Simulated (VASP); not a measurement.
# P in VASP: single point with PBEsol+D4

Aim: the single point of P with PBEsol+D4.

Program: VASP 6.6.1. These are calculated values, not measurements. Logs are shortened: lines on timing, memory, paths and dates and some standing lists are left out, and cuts for length are marked.

## (1) The cell of the first run

The cell holds a slab with vacuum, 4 atoms: a = 3.192 Å, b = 4.450 Å, c = 31.613 Å, α = 90.00°, β = 90.00°, γ = 90.00°.

## (2) Single point, PBEsol+D4

INCAR reads:

```
  ALGO = Normal
  DIPOL = 0.5 0.5 0.611
  EDIFF = 1E-6
  ENCUT = 400
  GGA = PS
  GGA_COMPAT = F
  IDIPOL = 3
  ISIF = 2
  ISMEAR = 0
  IVDW = 13
  LASPH = T
  LCHARG = F
  LDIPOL = T
  LREAL = F
  LWAVE = F
  NBANDS = 18
  NELM = 120
  NELMDL = -8
  PREC = Accurate
  SIGMA = 0.04
```

KPOINTS reads:

```
k-points
0
Gamma
  12 9 1
```

POSCAR reads:

```
P
1.0
    3.1924730731      0.0000000000      0.0000000000
    0.0000000000      4.4501139807      0.0000000000
    0.0000000000      0.0000000000     31.6130587181
P
4
Direct
    0.5000000000      0.5789028106      0.5768220066
    0.0000000000      0.9210971894      0.5768220066
    0.0000000000      0.0825450651      0.6450885914
    0.5000000000      0.4174549349      0.6450885914
```

Potentials or basis: VASP PAW PBE potentials, release 64 (P).

On the command line:

```sh
$ cat potpaw_PBE.64/P/POTCAR > POTCAR
$ mpirun -np 1 vasp_std > vasp.out
```

OUTCAR:

```text
EDIFF = 1E-6
   ENCUT = 400
   GGA = PS
   ISIF = 2
   ISMEAR = 0
   IVDW = 13
   LASPH = T
   LREAL = F
   NELM = 120
   NELMDL = -8
   PREC = Accurate

 ion  position               nearest neighbor table
   1  0.500  0.579  0.577-   2 2.21   2 2.21   4 2.27
   2  0.000  0.921  0.577-   1 2.21   1 2.21   3 2.27
   3  0.000  0.083  0.645-   4 2.18   4 2.18   2 2.27
   4  0.500  0.417  0.645-   3 2.18   3 2.18   1 2.27

  LATTYP: Found a simple orthorhombic cell.
 ALAT       =     3.1924730731
 B/A-ratio  =     1.3939393939
 C/A-ratio  =     9.9023728609

  Lattice vectors:

 A1 = (   3.1924730731,   0.0000000000,   0.0000000000)
 A2 = (   0.0000000000,   4.4501139807,   0.0000000000)
 A3 = (   0.0000000000,   0.0000000000,  31.6130587181)

Analysis of symmetry for initial positions (statically):
=====================================================================
 Subroutine PRICEL returns:
 Original cell was already a primitive cell.

 Routine SETGRP: Setting up the symmetry group for a
 simple orthorhombic supercell.

 Subroutine GETGRP returns: Found  4 space group operations
 (whereof  2 operations were pure point group operations)
 out of a pool of  8 trial point group operations.

The static configuration has the point symmetry C_1h.
 The point group associated with its full space group is C_2v.

Analysis of symmetry for dynamics (positions and initial velocities):
=====================================================================
 Subroutine PRICEL returns:
 Original cell was already a primitive cell.

 Routine SETGRP: Setting up the symmetry group for a
 simple orthorhombic supercell.

 Subroutine GETGRP returns: Found  4 space group operations
 (whereof  2 operations were pure point group operations)
 out of a pool of  8 trial point group operations.

The dynamic configuration has the point symmetry C_1h.
 The point group associated with its full space group is C_2v.

 Subroutine INISYM returns: Found  4 space group operations
 (whereof  2 operations are pure point group operations),
 and found     1 'primitive' translations

----------------------------------------------------------------------------------------

                                     Primitive cell

  volume of cell :     449.1226

  direct lattice vectors                    reciprocal lattice vectors
     3.192473073  0.000000000  0.000000000     0.313236784  0.000000000  0.000000000
[... 99 lines left out ...]
   TEBEG  =    0.0;   TEEND  =   0.0 temperature during run
   PSTRESS=    0.0 pullay stress
   NELECT =      20.0000    total number of electrons
   NUPDOWN=      -1.0000    fix difference up-down
   EMIN   =  10.00;   EMAX   =-10.00  energy-range for DOS
   EFERMI =   0.00;   METHOD = LEGACY
   ISMEAR =     0;   SIGMA  =   0.04  broadening in eV -4-tet -1-fermi 0-gaus
   EFERMI_NEDOS =   21; number of points for ismear=-14 and -15
   IALGO  =     38    algorithm
   IMIX   =      4    mixing-type and parameters
     AMIX     =   0.40;   BMIX     =  1.00
     AMIX_MAG =   1.60;   BMIX_MAG =  1.00
  volume/ion in A,a.u.               =     112.28       757.71
  Fermi-wavevector in a.u.,A,eV,Ry     =   0.580270  1.096551  4.581257  0.336713
  Thomas-Fermi vector in A             =   1.624310
   LORBIT       =      0    0 simple, 1 ext, 2 COOP (PROOUT), +10 PAW based schemes
   GGA     = PS    functional components
   LHFCALC =     F    Hartree Fock is set to
   AEXX    =    0.0000 exact exchange contribution
   IVDW    =    13    specifies the selected vdW correction
   LEPSILON=     F    determine dielectric tensor
   LRPA    =     F    only Hartree local field effects (RPA)
 non-spin polarized calculation
 Gauss-broadening in eV      SIGMA  =   0.04
  energy-cutoff  :      400.00
  volume of cell :      449.12
 maximum number of plane-waves:      8216
 NGX is ok and might be reduce to    24

 dipolmoment           0.000000      0.000000     -0.000120 electrons x Angstroem

 number of electron      19.9999999 magnetization

 dipolmoment           0.000000      0.000000      0.000509 electrons x Angstroem

 Free energy of the ion-electron system (eV)
  ---------------------------------------------------
  ext. energy  EPLUGINS =         0.00000000
  ---------------------------------------------------
  free energy    TOTEN  =       -22.78979908 eV

  energy without entropy =      -22.78979908  energy(sigma->0) =      -22.78979908

 E-fermi :  -2.8685     XC(G=0):  -2.0270

 val. band max:       -3.0568094578   @ k =   0.0833   0.0000   0.0000
 cond. band min:      -2.6488521069   @ k =   0.0000   0.0000   0.0000
 fundamental gap:      0.4079573510
 Fermi energy:        -2.8684946838

 k-point     1 :       0.0000    0.0000    0.0000
  band No.  band energies     occupation
      1     -18.3246      2.00000
      2     -15.8462      2.00000
      3     -11.9500      2.00000
      4      -9.0077      2.00000
      5      -7.9501      2.00000
      6      -7.7246      2.00000
[... 481 lines left out ...]
      5      -7.8422      2.00000
      6      -7.0570      2.00000
[... 10 lines left out ...]
     17       2.6051      0.00000
     18       2.6159      0.00000

 [... further k-points ...]

------------------------ aborting loop because EDIFF is reached ----------------------------------------

 vacuum level on the upper side and lower side of the slab       (xc-potential included)        -0.004        -0.010

  DFT-D4 for vdW energy calculation

  Edisp (eV):   -0.55562

  FORCE on cell =-STRESS in cart. coord.  units (eV):
  Direction    XX          YY          ZZ          XY          YZ          ZX
  --------------------------------------------------------------------------------------
  -------------------------------------------------------------------------------------
  Total       2.08177    -0.53419    -1.33554     0.00000     0.00000     0.00000
  in kB       7.42639    -1.90564    -4.76434     0.00000     0.00000     0.00000
  external pressure =        0.25 kB  Pullay stress =        0.00 kB

 VOLUME and BASIS-vectors are now :
 -----------------------------------------------------------------------------
  energy-cutoff  :      400.00
  volume of cell :      449.12
      direct lattice vectors                 reciprocal lattice vectors
     3.192473073  0.000000000  0.000000000     0.313236784  0.000000000  0.000000000
     0.000000000  4.450113981  0.000000000     0.000000000  0.224713345  0.000000000
     0.000000000  0.000000000 31.613058718     0.000000000  0.000000000  0.031632497

 POSITION                                       TOTAL-FORCE (eV/Angst)
 -----------------------------------------------------------------------------------
      1.59624      2.57618     18.23511         0.000000      0.274066      0.308599
      0.00000      4.09899     18.23511         0.000000     -0.274066      0.308599
      0.00000      0.36733     20.39322         0.000000     -0.155438     -0.308599
      1.59624      1.85772     20.39322         0.000000      0.155438     -0.308599
 -----------------------------------------------------------------------------------
    total drift:                               -0.000000      0.000000     -0.000294

  FREE ENERGIE OF THE ION-ELECTRON SYSTEM (eV)
  ---------------------------------------------------
  free  energy   TOTEN  =       -23.3454238419 eV

  energy  without entropy=      -23.3454238419  energy(sigma->0) =      -23.34542384

 vacuum level on the upper side and lower side of the slab         1.843         1.837
```

stdout:

```text
POSCAR found type information on POSCAR P
 POSCAR found :  1 types and       4 ions
 scaLAPACK will be used
 -----------------------------------------------------------------------------
|                                                                             |
|                                                                             |
|     You enforced a specific xc type in the INCAR file but a different       |
|     I HOPE YOU KNOW WHAT YOU ARE DOING!                                     |
|                                                                             |
 -----------------------------------------------------------------------------

 LDA part: xc-table for (Slater+PW92), standard interpolation
 POSCAR, INCAR and KPOINTS ok, starting setup
 FFT: planning ... GRIDC
 FFT: planning ... GRID_SOFT
 FFT: planning ... GRID
 WAVECAR not read
 entering main loop
```

Run time: 6.6 min. Hardware: 1 thread of Intel Xeon 8481C, shared host; peak memory 0.46 GiB.

Results:

| Item | Value |
| --- | --- |
| Free energy | -23.3454 eV |
| Largest force | 0.413 eV/Å |
| Band gap on the k mesh | 0.41 eV (least direct gap 0.42 eV) |
| Dispersion energy per atom | -0.139 eV |

Forces on the atoms (eV/Å):
```
P    0.000  0.274  0.309
P    0.000 -0.274  0.309
P    0.000 -0.155 -0.309
P    0.000  0.155 -0.309
```

Caveat: the PAW data sets were made with another functional, which shifts forces and pressure a little.
